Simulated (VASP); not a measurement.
# Pt in VASP: single point with PBE

Aim: the single point of Pt with PBE.

Everything below comes from runs of VASP 6.6.1. Logs are shortened: lines on timing, memory, paths and dates and some standing lists are left out, and cuts for length are marked.

### Step 1. The cell of the first run

The cell holds a sublattice, 3 atoms: a = 3.988 Å, b = 3.988 Å, c = 3.988 Å, α = 90.00°, β = 90.00°, γ = 90.00°.

### Step 2. Single point, PBE

INCAR reads:

```
PREC = Accurate ; ENCUT = 400
EDIFF = 1E-6 ; ISMEAR = 0
SIGMA = 0.1 ; LREAL = False
LASPH = True ; NELM = 120
ALGO = Normal ; ISIF = 2
LWAVE = False ; LCHARG = False
GGA = PE ; NBANDS = 22
GGA_COMPAT = False
```

KPOINTS reads:

```
Automatic mesh
0
Gamma
  8 8 8
```

POSCAR reads:

```
Pt
1.0
    3.9880000000      0.0000000000      0.0000000000
    0.0000000000      3.9880000000      0.0000000000
    0.0000000000      0.0000000000      3.9880000000
Pt
3
Direct
    0.5000000000      0.5000000000      0.0000000000
    0.0000000000      0.5000000000      0.5000000000
    0.5000000000      0.0000000000      0.5000000000
```

Potentials or basis: VASP PAW PBE potentials, release 64 (Pt).

Command:

```bash
$ cat potpaw_PBE.64/Pt/POTCAR > POTCAR
$ mpirun -np 1 vasp_std > vasp.out
```

OUTCAR:

```text
PREC = Accurate
   ENCUT = 400
   EDIFF = 1E-6
   ISMEAR = 0
   LREAL = False
   LASPH = True
   NELM = 120
   ISIF = 2
   GGA = PE

 ion  position               nearest neighbor table
   1  0.500  0.500  0.000-   2 2.82   3 2.82   2 2.82   3 2.82   3 2.82   3 2.82   2 2.82   2 2.82

   2  0.000  0.500  0.500-   1 2.82   3 2.82   1 2.82   3 2.82   1 2.82   3 2.82   1 2.82   3 2.82

   3  0.500  0.000  0.500-   1 2.82   2 2.82   1 2.82   1 2.82   2 2.82   1 2.82   2 2.82   2 2.82

  LATTYP: Found a simple cubic cell.
 ALAT       =     3.9880000000

  Lattice vectors:

 A1 = (   3.9880000000,   0.0000000000,   0.0000000000)
 A2 = (   0.0000000000,   3.9880000000,   0.0000000000)
 A3 = (   0.0000000000,   0.0000000000,   3.9880000000)

Analysis of symmetry for initial positions (statically):
=====================================================================
 Subroutine PRICEL returns:
 Original cell was already a primitive cell.

 Routine SETGRP: Setting up the symmetry group for a
 simple cubic supercell.

 Subroutine GETGRP returns: Found 48 space group operations
 (whereof 48 operations were pure point group operations)
 out of a pool of 48 trial point group operations.

The static configuration has the point symmetry O_h .

Analysis of symmetry for dynamics (positions and initial velocities):
=====================================================================
 Subroutine PRICEL returns:
 Original cell was already a primitive cell.

 Routine SETGRP: Setting up the symmetry group for a
 simple cubic supercell.

 Subroutine GETGRP returns: Found 48 space group operations
 (whereof 48 operations were pure point group operations)
 out of a pool of 48 trial point group operations.

The dynamic configuration has the point symmetry O_h .

 Subroutine INISYM returns: Found 48 space group operations
 (whereof 48 operations are pure point group operations),
 and found     1 'primitive' translations

----------------------------------------------------------------------------------------

                                     Primitive cell

  volume of cell :      63.4257

  direct lattice vectors                    reciprocal lattice vectors
     3.988000000  0.000000000  0.000000000     0.250752257  0.000000000  0.000000000
     0.000000000  3.988000000  0.000000000     0.000000000  0.250752257  0.000000000
     0.000000000  0.000000000  3.988000000     0.000000000  0.000000000  0.250752257

  length of vectors
     3.988000000  3.988000000  3.988000000     0.250752257  0.250752257  0.250752257

  position of ions in fractional coordinates (direct lattice)
     0.500000000  0.500000000  0.000000000
     0.000000000  0.500000000  0.500000000
     0.500000000  0.000000000  0.500000000

  ion indices of the primitive-cell ions
   primitive index   ion index
                 1           1
                 2           2
                 3           3

----------------------------------------------------------------------------------------

 KPOINTS: Automatic mesh

Automatic generation of k-mesh.
 Grid dimensions read from file:
 generate k-points for:    8    8    8

 Generating k-lattice:

  Cartesian coordinates                     Fractional coordinates (reciprocal lattice)
     0.031344032  0.000000000  0.000000000     0.125000000  0.000000000  0.000000000
     0.000000000  0.031344032  0.000000000     0.000000000  0.125000000  0.000000000
     0.000000000  0.000000000  0.031344032     0.000000000  0.000000000  0.125000000

  Length of vectors
     0.031344032  0.031344032  0.031344032

  Shift w.r.t. Gamma in fractional coordinates (k-lattice)
     0.000000000  0.000000000  0.000000000

 Subroutine IBZKPT returns following result:
 ===========================================

 Found     35 irreducible k-points:

 Following reciprocal coordinates:
            Coordinates               Weight
  0.000000  0.000000  0.000000      1.000000
  0.125000  0.000000  0.000000      6.000000
  0.250000  0.000000  0.000000      6.000000
  0.375000  0.000000  0.000000      6.000000
  0.500000  0.000000  0.000000      3.000000
  0.125000  0.125000  0.000000     12.000000
[... 16 lines left out ...]
  0.375000  0.375000  0.125000     24.000000
  0.500000  0.375000  0.125000     24.000000
 [... further k-points ...]
   k-points           NKPTS =     35   k-points in BZ     NKDIM =     35   number of bands    NBANDS=     22
   number of dos      NEDOS =    301   number of ions     NIONS =      3
   total plane-waves  NPLWV =  21952
   dimension x,y,z NGX =    28 NGY =   28 NGZ =   28
   dimension x,y,z NGXF=    56 NGYF=   56 NGZF=   56
   ions per type =               3
   NGX,Y,Z   is equivalent  to a cutoff of  11.67, 11.67, 11.67 a.u.
   NGXF,Y,Z  is equivalent  to a cutoff of  23.34, 23.34, 23.34 a.u.
 SYSTEM =  unknown system
   PREC   = accura    normal or accurate (medium, high low for compatibility)
   ISTART =      0    job   : 0-new  1-cont  2-samecut
   ICHARG =      2    charge: 1-file 2-atom 10-const
   ISPIN  =      1    spin polarized calculation?
   LNONCOLLINEAR =      F non collinear calculations
   LSORBIT =      F    spin-orbit coupling
   LASPH  =      T    aspherical Exc in radial PAW
   ENCUT  =  400.0 eV  29.40 Ry    5.42 a.u.   6.50  6.50  6.50*2*pi/ulx,y,z
   NELM   =    120;   NELMIN=  2; NELMDL= -5     # of ELM steps
   EDIFF  = 0.1E-05   stopping-criterion for ELM
   LREAL  =      F    real-space projection
   EDIFFG = 0.1E-04   stopping-criterion for IOM
   NSW    =      0    number of steps for IOM
   IBRION =     -1    ionic relax: 0-MD 1-quasi-New 2-CG
   NFREE  =      0    steps in history (QN), initial steepest desc. (CG)
   ISIF   =      2    stress and relaxation
   ISYM   =      2    0-nonsym 1-usesym 2-fastsym
   POTIM  = 0.5000    time-step for ionic-motion
   TEBEG  =    0.0;   TEEND  =   0.0 temperature during run
   PSTRESS=    0.0 pullay stress
   NELECT =      30.0000    total number of electrons
   NUPDOWN=      -1.0000    fix difference up-down
   EMIN   =  10.00;   EMAX   =-10.00  energy-range for DOS
   EFERMI =   0.00;   METHOD = LEGACY
   ISMEAR =     0;   SIGMA  =   0.10  broadening in eV -4-tet -1-fermi 0-gaus
   EFERMI_NEDOS =   21; number of points for ismear=-14 and -15
   IALGO  =     38    algorithm
   IMIX   =      4    mixing-type and parameters
     AMIX     =   0.40;   BMIX     =  1.00
     AMIX_MAG =   1.60;   BMIX_MAG =  1.00
  volume/ion in A,a.u.               =      21.14       142.67
  Fermi-wavevector in a.u.,A,eV,Ry     =   1.275538  2.410417 22.136644  1.626997
  Thomas-Fermi vector in A             =   2.408245
   LORBIT       =      0    0 simple, 1 ext, 2 COOP (PROOUT), +10 PAW based schemes
   GGA     = PE    functional components
   LHFCALC =     F    Hartree Fock is set to
   AEXX    =    0.0000 exact exchange contribution
   IVDW    =     0    specifies the selected vdW correction
   LEPSILON=     F    determine dielectric tensor
   LRPA    =     F    only Hartree local field effects (RPA)
 non-spin polarized calculation
 Gauss-broadening in eV      SIGMA  =   0.10
  energy-cutoff  :      400.00
  volume of cell :       63.43
 maximum number of plane-waves:      1189
 NGX is ok and might be reduce to    28
   NGX = 13   NGY = 13   NGZ = 13

 number of electron      29.9999991 magnetization

 Free energy of the ion-electron system (eV)
  ---------------------------------------------------
  ext. energy  EPLUGINS =         0.00000000
  ---------------------------------------------------
  free energy    TOTEN  =       -17.07257054 eV

  energy without entropy =      -17.05932598  energy(sigma->0) =      -17.06594826

 E-fermi :   5.8852     XC(G=0): -11.2777

 val. band max:        5.8784112049   @ k =   0.3750   0.3750   0.1250
 cond. band min:       5.8877920129   @ k =   0.5000   0.2500   0.0000
 fundamental gap:      0.0093808080
 Fermi energy:         5.8852489656

 k-point     1 :       0.0000    0.0000    0.0000
  band No.  band energies     occupation
      1      -1.7768      2.00000
      2       0.9661      2.00000
      3       1.3715      2.00000
      4       1.3715      2.00000
      5       1.3715      2.00000
      6       1.9209      2.00000
[... 14 lines left out ...]
     21      14.2114      0.00000
     22      17.4467      0.00000

 k-point     2 :       0.1250    0.0000    0.0000
  band No.  band energies     occupation
      1      -1.5994      2.00000
      2       1.0856      2.00000
      3       1.4062      2.00000
      4       1.4803      2.00000
      5       1.4803      2.00000
      6       1.9429      2.00000
[... 14 lines left out ...]
     21      15.1980      0.00000
     22      17.6062      0.00000

 k-point     3 :       0.2500    0.0000    0.0000
  band No.  band energies     occupation
      1      -1.1027      2.00000
      2       1.3997      2.00000
      3       1.4949      2.00000
      4       1.8023      2.00000
      5       1.8023      2.00000
      6       2.0263      2.00000
[... 14 lines left out ...]
     21      15.6969      0.00000
     22      17.7556      0.00000

 k-point     4 :       0.3750    0.0000    0.0000
  band No.  band energies     occupation
      1      -0.4445      2.00000
      2       1.5919      2.00000
      3       1.7098      2.00000
      4       2.2674      2.00000
      5       2.3174      2.00000
      6       2.3174      2.00000
[... 14 lines left out ...]
     21      15.4854      0.00000
     22      16.9667      0.00000

 k-point     5 :       0.5000    0.0000    0.0000
  band No.  band energies     occupation
      1      -0.0797      2.00000
      2       1.6350      2.00000
      3       1.8118      2.00000
      4       2.5161      2.00000
      5       2.8195      2.00000
      6       2.8195      2.00000
[... 417 lines left out ...]
 k-point    22 :       0.5000    0.2500    0.1250
  band No.  band energies     occupation
      1       0.5378      2.00000
      2       1.7383      2.00000
      3       2.1158      2.00000
      4       2.4512      2.00000
      5       2.5447      2.00000
      6       2.8001      2.00000
[... 14 lines left out ...]
     21      14.6268      0.00000
     22      17.8600      0.00000

 k-point    23 :       0.3750    0.3750    0.1250
  band No.  band energies     occupation
      1       0.6379      2.00000
      2       1.7977      2.00000
      3       1.9820      2.00000
      4       2.4130      2.00000
      5       2.7058      2.00000
      6       2.8716      2.00000
[... 14 lines left out ...]
     21      15.8042      0.00000
     22      16.3165      0.00000

 k-point    24 :       0.5000    0.3750    0.1250
  band No.  band energies     occupation
      1       0.9931      2.00000
      2       1.4791      2.00000
      3       1.9724      2.00000
      4       2.6215      2.00000
      5       2.6909      2.00000
      6       2.9835      2.00000
[... 14 lines left out ...]
     21      15.2089      0.00000
     22      16.6196      0.00000

 [... further k-points ...]

------------------------ aborting loop because EDIFF is reached ----------------------------------------

  FORCE on cell =-STRESS in cart. coord.  units (eV):
  Direction    XX          YY          ZZ          XY          YZ          ZX
  --------------------------------------------------------------------------------------
  -------------------------------------------------------------------------------------
  Total       -7.7115380     -7.7115380     -7.7115380      0.0000000      0.0000000     -0.0000000
  in kB     -194.7987368   -194.7987368   -194.7987368      0.0000000      0.0000000     -0.0000000
  external PRESSURE =    -194.7987368 kB  Pullay stress =       0.0000000 kB

 VOLUME and BASIS-vectors are now :
 -----------------------------------------------------------------------------
  energy-cutoff  :      400.00
  volume of cell :       63.43
      direct lattice vectors                 reciprocal lattice vectors
     3.988000000  0.000000000  0.000000000     0.250752257  0.000000000  0.000000000
     0.000000000  3.988000000  0.000000000     0.000000000  0.250752257  0.000000000
     0.000000000  0.000000000  3.988000000     0.000000000  0.000000000  0.250752257

 POSITION                                       TOTAL-FORCE (eV/Angst)
 -----------------------------------------------------------------------------------
      1.99400      1.99400      0.00000         0.000000      0.000000      0.000000
      0.00000      1.99400      1.99400         0.000000      0.000000      0.000000
      1.99400      0.00000      1.99400         0.000000      0.000000      0.000000
 -----------------------------------------------------------------------------------
    total drift:                                0.000000      0.000000      0.000000

  FREE ENERGIE OF THE ION-ELECTRON SYSTEM (eV)
  ---------------------------------------------------
  free  energy   TOTEN  =       -17.0725705386 eV

  energy  without entropy=      -17.0593259774  energy(sigma->0) =      -17.06594826
```

It took 22 s on 1 thread of Intel Xeon Platinum 8259CL at 2.50GHz (Skylake/Cascade Lake), shared host; peak memory 0.16 GiB.

Results:

| Quantity | Value |
| --- | --- |
| Free energy | -17.0726 eV |
| Pressure | -19.5 GPa |
| Band gap on the k mesh | zero (bands 15 and 16 overlap by 1.47 eV) |

Caveat: spin-orbit coupling is left out, which moves the levels of the heavy elements.
